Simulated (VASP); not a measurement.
# ZnCu (Pm-3m) in VASP: a series of runs

Runs on ZnCu. Level: PBEsol. Tasks: single point, relaxation of cell and atoms.

Everything below comes from runs of VASP 6.6.1. Logs are shortened: lines on timing, memory, paths and dates and some standing lists are left out, and cuts for length are marked.

**1. The cell of the first run**

The structure is cubic, space group Pm-3m (No. 221). The conventional cell has a = 2.908 Å, b = 2.908 Å, c = 2.908 Å, α = 90.00°, β = 90.00°, γ = 90.00°. Within 3.3 Å of Zn (site symmetry m-3m) lie 8 Cu at 2.52 Å and 6 Zn at 2.91 Å. Within 3.3 Å of Cu (site symmetry m-3m) lie 8 Zn at 2.52 Å and 6 Cu at 2.91 Å.

**2. Single point, PBEsol**

INCAR reads:

```
SYSTEM = ZnCu
ALGO = Normal ; EDIFF = 1E-6
ENCUT = 520 ; GGA = PS
ISIF = 2 ; ISMEAR = 0
LASPH = .True. ; LCHARG = .True.
LELF = .True. ; LREAL = .False.
LVHAR = .True. ; LWAVE = .False.
NBANDS = 18 ; NELM = 80
PREC = Accurate ; SIGMA = 0.1
```

KPOINTS reads:

```
k-points
0
Gamma
  14 14 14
  0 0 0
```

POSCAR reads:

```
ZnCu
1.0
    2.9079621845      0.0000000000      0.0000000000
    0.0000000000      2.9079621845      0.0000000000
    0.0000000000      0.0000000000      2.9079621845
Zn Cu
1 1
Direct
    0.5000000000      0.5000000000      0.5000000000
    0.0000000000      0.0000000000      0.0000000000
```

Potentials or basis: VASP PAW PBE potentials, release 64 (Zn, Cu).

Run with:

```
$ cat potpaw_PBE.64/Zn/POTCAR potpaw_PBE.64/Cu/POTCAR > POTCAR
$ mpirun -np 1 vasp_std > vasp.out
```

OUTCAR:

```text
SYSTEM = ZnCu
   EDIFF = 1E-6
   ENCUT = 520
   GGA = PS
   ISIF = 2
   ISMEAR = 0
   LASPH = .True.
   LREAL = .False.
   NELM = 80
   PREC = Accurate

 ion  position               nearest neighbor table
   1  0.500  0.500  0.500-   2 2.52   2 2.52   2 2.52   2 2.52   2 2.52   2 2.52   2 2.52   2 2.52

   2  0.000  0.000  0.000-   1 2.52   1 2.52   1 2.52   1 2.52   1 2.52   1 2.52   1 2.52   1 2.52

  LATTYP: Found a simple cubic cell.
 ALAT       =     2.9079621845

  Lattice vectors:

 A1 = (   2.9079621845,   0.0000000000,   0.0000000000)
 A2 = (   0.0000000000,   2.9079621845,   0.0000000000)
 A3 = (   0.0000000000,   0.0000000000,   2.9079621845)

Analysis of symmetry for initial positions (statically):
=====================================================================
 Subroutine PRICEL returns:
 Original cell was already a primitive cell.

 Routine SETGRP: Setting up the symmetry group for a
 simple cubic supercell.

 Subroutine GETGRP returns: Found 48 space group operations
 (whereof 48 operations were pure point group operations)
 out of a pool of 48 trial point group operations.

The static configuration has the point symmetry O_h .

Analysis of symmetry for dynamics (positions and initial velocities):
=====================================================================
 Subroutine PRICEL returns:
 Original cell was already a primitive cell.

 Routine SETGRP: Setting up the symmetry group for a
 simple cubic supercell.

 Subroutine GETGRP returns: Found 48 space group operations
 (whereof 48 operations were pure point group operations)
 out of a pool of 48 trial point group operations.

The dynamic configuration has the point symmetry O_h .

 Subroutine INISYM returns: Found 48 space group operations
 (whereof 48 operations are pure point group operations),
 and found     1 'primitive' translations

----------------------------------------------------------------------------------------

                                     Primitive cell

  volume of cell :      24.5904

  direct lattice vectors                    reciprocal lattice vectors
     2.907962185  0.000000000  0.000000000     0.343883426  0.000000000  0.000000000
     0.000000000  2.907962185  0.000000000     0.000000000  0.343883426  0.000000000
     0.000000000  0.000000000  2.907962185     0.000000000  0.000000000  0.343883426

  length of vectors
     2.907962185  2.907962185  2.907962185     0.343883426  0.343883426  0.343883426

  position of ions in fractional coordinates (direct lattice)
     0.500000000  0.500000000  0.500000000
     0.000000000  0.000000000  0.000000000

  ion indices of the primitive-cell ions
   primitive index   ion index
                 1           1
                 2           2

----------------------------------------------------------------------------------------

 KPOINTS: k-points

Automatic generation of k-mesh.
 Grid dimensions read from file:
 generate k-points for:   14   14   14

 Generating k-lattice:

  Cartesian coordinates                     Fractional coordinates (reciprocal lattice)
     0.024563102  0.000000000  0.000000000     0.071428571  0.000000000  0.000000000
     0.000000000  0.024563102  0.000000000     0.000000000  0.071428571  0.000000000
     0.000000000  0.000000000  0.024563102     0.000000000  0.000000000  0.071428571

  Length of vectors
     0.024563102  0.024563102  0.024563102

  Shift w.r.t. Gamma in fractional coordinates (k-lattice)
     0.000000000  0.000000000  0.000000000

 Subroutine IBZKPT returns following result:
 ===========================================

 Found    120 irreducible k-points:

 Following reciprocal coordinates:
            Coordinates               Weight
  0.000000  0.000000  0.000000      1.000000
  0.071429  0.000000  0.000000      6.000000
  0.142857  0.000000  0.000000      6.000000
  0.214286  0.000000  0.000000      6.000000
  0.285714  0.000000  0.000000      6.000000
  0.357143  0.000000  0.000000      6.000000
[... 16 lines left out ...]
  0.285714  0.214286  0.000000     24.000000
  0.357143  0.214286  0.000000     24.000000
 [... further k-points ...]
   k-points           NKPTS =    120   k-points in BZ     NKDIM =    120   number of bands    NBANDS=     18
   number of dos      NEDOS =    301   number of ions     NIONS =      2
   total plane-waves  NPLWV =  13824
   dimension x,y,z NGX =    24 NGY =   24 NGZ =   24
   dimension x,y,z NGXF=    48 NGYF=   48 NGZF=   48
   ions per type =               1   1
   NGX,Y,Z   is equivalent  to a cutoff of  13.72, 13.72, 13.72 a.u.
   NGXF,Y,Z  is equivalent  to a cutoff of  27.44, 27.44, 27.44 a.u.
 SYSTEM =  ZnCu
   PREC   = accura    normal or accurate (medium, high low for compatibility)
   ISTART =      0    job   : 0-new  1-cont  2-samecut
   ICHARG =      2    charge: 1-file 2-atom 10-const
   ISPIN  =      1    spin polarized calculation?
   LNONCOLLINEAR =      F non collinear calculations
   LSORBIT =      F    spin-orbit coupling
   LASPH  =      T    aspherical Exc in radial PAW
   ENCUT  =  520.0 eV  38.22 Ry    6.18 a.u.   5.41  5.41  5.41*2*pi/ulx,y,z
   NELM   =     80;   NELMIN=  2; NELMDL= -5     # of ELM steps
   EDIFF  = 0.1E-05   stopping-criterion for ELM
   LREAL  =      F    real-space projection
   EDIFFG = 0.1E-04   stopping-criterion for IOM
   NSW    =      0    number of steps for IOM
   IBRION =     -1    ionic relax: 0-MD 1-quasi-New 2-CG
   NFREE  =      0    steps in history (QN), initial steepest desc. (CG)
   ISIF   =      2    stress and relaxation
   ISYM   =      2    0-nonsym 1-usesym 2-fastsym
   POTIM  = 0.5000    time-step for ionic-motion
   TEBEG  =    0.0;   TEEND  =   0.0 temperature during run
   PSTRESS=    0.0 pullay stress
   NELECT =      23.0000    total number of electrons
   NUPDOWN=      -1.0000    fix difference up-down
   EMIN   =  10.00;   EMAX   =-10.00  energy-range for DOS
   EFERMI =   0.00;   METHOD = LEGACY
   ISMEAR =     0;   SIGMA  =   0.10  broadening in eV -4-tet -1-fermi 0-gaus
   EFERMI_NEDOS =   21; number of points for ismear=-14 and -15
   IALGO  =     38    algorithm
   IMIX   =      4    mixing-type and parameters
     AMIX     =   0.40;   BMIX     =  1.00
     AMIX_MAG =   1.60;   BMIX_MAG =  1.00
  volume/ion in A,a.u.               =      12.30        82.97
  Fermi-wavevector in a.u.,A,eV,Ry     =   1.601015  3.025479 34.875113  2.563248
  Thomas-Fermi vector in A             =   2.698060
   LORBIT       =      0    0 simple, 1 ext, 2 COOP (PROOUT), +10 PAW based schemes
   GGA     = PS    functional components
   LHFCALC =     F    Hartree Fock is set to
   AEXX    =    0.0000 exact exchange contribution
   IVDW    =     0    specifies the selected vdW correction
   LEPSILON=     F    determine dielectric tensor
   LRPA    =     F    only Hartree local field effects (RPA)
 non-spin polarized calculation
 Gauss-broadening in eV      SIGMA  =   0.10
  energy-cutoff  :      520.00
  volume of cell :       24.59
 maximum number of plane-waves:       691
 NGX is ok and might be reduce to    24

 number of electron      22.9999984 magnetization

 Free energy of the ion-electron system (eV)
  ---------------------------------------------------
  ext. energy  EPLUGINS =         0.00000000
  ---------------------------------------------------
  free energy    TOTEN  =        -6.09927075 eV

  energy without entropy =       -6.09784202  energy(sigma->0) =       -6.09855639

 E-fermi :   5.7417     XC(G=0): -12.7812

 val. band max:        5.6153956688   @ k =   0.5000   0.5000   0.2143
 cond. band min:       5.7560144593   @ k =   0.4286   0.3571   0.2143
 fundamental gap:      0.1406187906
 Fermi energy:         5.7417245339

 k-point     1 :       0.0000    0.0000    0.0000
  band No.  band energies     occupation
      1      -4.9340      2.00000
      2      -2.2229      2.00000
      3      -2.2229      2.00000
      4      -1.4591      2.00000
      5      -1.4591      2.00000
      6      -1.4591      2.00000
[... 10 lines left out ...]
     17      18.6009      0.00000
     18      29.5484      0.00000

 k-point     2 :       0.0714    0.0000    0.0000
  band No.  band energies     occupation
      1      -4.8390      2.00000
      2      -2.2106      2.00000
      3      -2.2014      2.00000
      4      -1.4678      2.00000
      5      -1.4678      2.00000
      6      -1.4545      2.00000
[... 10 lines left out ...]
     17      19.1739      0.00000
     18      28.4755      0.00000

 k-point     3 :       0.1429    0.0000    0.0000
  band No.  band energies     occupation
      1      -4.5572      2.00000
      2      -2.1760      2.00000
      3      -2.1392      2.00000
      4      -1.4921      2.00000
      5      -1.4921      2.00000
      6      -1.4414      2.00000
[... 10 lines left out ...]
     17      21.1743      0.00000
     18      26.7651      0.00000

 k-point     4 :       0.2143    0.0000    0.0000
  band No.  band energies     occupation
      1      -4.0998      2.00000
      2      -2.1252      2.00000
      3      -2.0402      2.00000
      4      -1.5271      2.00000
      5      -1.5271      2.00000
      6      -1.4224      2.00000
[... 375 lines left out ...]
      4      -1.5685      2.00000
      5      -1.5542      2.00000
      6      -1.4801      2.00000
[... 10 lines left out ...]
     17      23.6857      0.00000
     18      24.9672      0.00000

 k-point    23 :       0.2857    0.2143    0.0000
  band No.  band energies     occupation
      1      -2.8603      2.00000
      2      -2.0130      2.00000
      3      -1.7884      2.00000
      4      -1.6046      2.00000
      5      -1.5003      2.00000
      6      -1.4514      2.00000
[... 10 lines left out ...]
     17      23.6151      0.00000
     18      23.9643      0.00000

 k-point    24 :       0.3571    0.2143    0.0000
  band No.  band energies     occupation
      1      -2.4501      2.00000
      2      -2.0118      2.00000
      3      -1.7406      2.00000
      4      -1.6418      2.00000
      5      -1.5137      2.00000
      6      -1.0535      2.00000
[... 10 lines left out ...]
     17      21.9468      0.00000
     18      22.8343      0.00000

 [... further k-points ...]
[... 5 lines left out ...]
  --------------------------------------------------------------------------------------
  -------------------------------------------------------------------------------------
  Total        0.1083863      0.1083863      0.1083863     -0.0000000      0.0000000     -0.0000000
  in kB        7.0618522      7.0618522      7.0618522     -0.0000000      0.0000000     -0.0000000
  external PRESSURE =       7.0618522 kB  Pullay stress =       0.0000000 kB

 VOLUME and BASIS-vectors are now :
 -----------------------------------------------------------------------------
  energy-cutoff  :      520.00
  volume of cell :       24.59
      direct lattice vectors                 reciprocal lattice vectors
     2.907962185  0.000000000  0.000000000     0.343883426  0.000000000  0.000000000
     0.000000000  2.907962185  0.000000000     0.000000000  0.343883426  0.000000000
     0.000000000  0.000000000  2.907962185     0.000000000  0.000000000  0.343883426

 POSITION                                       TOTAL-FORCE (eV/Angst)
 -----------------------------------------------------------------------------------
      1.45398      1.45398      1.45398         0.000000      0.000000      0.000000
      0.00000      0.00000      0.00000         0.000000      0.000000      0.000000
 -----------------------------------------------------------------------------------
    total drift:                                0.000000      0.000000     -0.000000

  FREE ENERGIE OF THE ION-ELECTRON SYSTEM (eV)
  ---------------------------------------------------
  free  energy   TOTEN  =        -6.0992707479 eV

  energy  without entropy=       -6.0978420223  energy(sigma->0) =       -6.09855639
```

Run time: 30 s. Hardware: 1 thread of Intel Xeon (Emerald Rapids), shared host; peak memory 0.18 GiB.

Results:

| Item | Value |
| --- | --- |
| Free energy | -6.0993 eV |
| Pressure | 0.7 GPa |
| Band gap on the k mesh | zero (an odd number of electrons rules out a gap without spin polarisation) |

Caveat: the PAW data sets were made with another functional, which shifts forces and pressure a little.

**3. Relaxation of cell and atoms, PBEsol**

This run uses another cell than the first one, of 13.01 Å³/atom.

INCAR reads:

```
SYSTEM = ZnCu
  ALGO = Normal
  EDIFF = 1E-6
  EDIFFG = -0.005
  ENCUT = 600
  GGA = PS
  IBRION = 2
  ISIF = 3
  ISMEAR = 0
  LASPH = .TRUE.
  LCHARG = .FALSE.
  LREAL = .FALSE.
  LWAVE = .FALSE.
  NELM = 100
  NSW = 70
  PREC = Accurate
  SIGMA = 0.1
```

KPOINTS reads:

```
k-points
0
G
  14 14 14
  0 0 0
```

POSCAR reads:

```
ZnCu
1.0
    2.9631826002      0.0000000000      0.0000000000
    0.0000000000      2.9631826002      0.0000000000
    0.0000000000      0.0000000000      2.9631826002
Zn Cu
1 1
Direct
    0.5000000000      0.5000000000      0.5000000000
    0.0000000000      0.0000000000      0.0000000000
```

Potentials or basis: VASP PAW PBE potentials, release 64 (Zn, Cu).

Run with:

```
$ cat potpaw_PBE.64/Zn/POTCAR potpaw_PBE.64/Cu/POTCAR > POTCAR
$ mpirun -np 1 vasp_std > vasp.out
```

It took 82 s on 1 thread of Intel Xeon (Emerald Rapids), shared host; peak memory 0.2 GiB.

Results (log left out):

- Free energy: -6.1001 eV
- Relaxed volume: 12.37 Å³/atom
- Relaxed cell: a = 2.914 Å, b = 2.914 Å, c = 2.914 Å, α = 90.00°, β = 90.00°, γ = 90.00°
- Space group after relaxing (to 0.1 Å): Pm-3m (No. 221)
- Energy gained by relaxing: 13.1 meV/atom
- Ionic steps: 5
- Pressure after relaxing: 0.0 GPa
- Band gap on the k mesh: zero (an odd number of electrons rules out a gap without spin polarisation)

The path:
| step | energy change (eV) | largest force (eV/Å) | pressure (GPa) | volume (Å³) |
| --- | --- | --- | --- | --- |
| 1 | 0.0000 | 0.0000 | -6.23 | 26.02 |
| 2 | -0.0208 | 0.0000 | 3.20 | 24.16 |
| 3 | -0.0263 | 0.0000 | 0.08 | 24.72 |
| 4 | -0.0263 | 0.0000 | -0.10 | 24.74 |
| 5 | -0.0263 | 0.0000 | -0.02 | 24.74 |

Final structure:
```
Zn Cu
1.0
     2.91401    0.00000    0.00000
     0.00000    2.91401    0.00000
     0.00000    0.00000    2.91401
Zn Cu
1 1
Direct
  0.50000 0.50000 0.50000
  0.00000 0.00000 0.00000
```

Levels at points of the mesh, in eV from the Fermi level:
```
           k point  band 10  band 11  band 12  band 13  band 14  band 15
(0.00, 0.00, 0.00)    -2.79    -2.79     6.30     6.30     6.30    11.45
(0.50, 0.00, 0.00)    -3.38    -2.88    -2.04    11.95    11.95    12.56
(0.50, 0.50, 0.00)    -2.55    -2.02    -2.02     1.88     2.20    14.22
(0.50, 0.50, 0.50)    -2.53     4.04     4.39     4.39     4.39     4.60
```

Caveat: the PAW data sets were made with another functional, which shifts forces and pressure a little.

The gap in the log of VASP goes by the Fermi energy; the results here count the filled bands.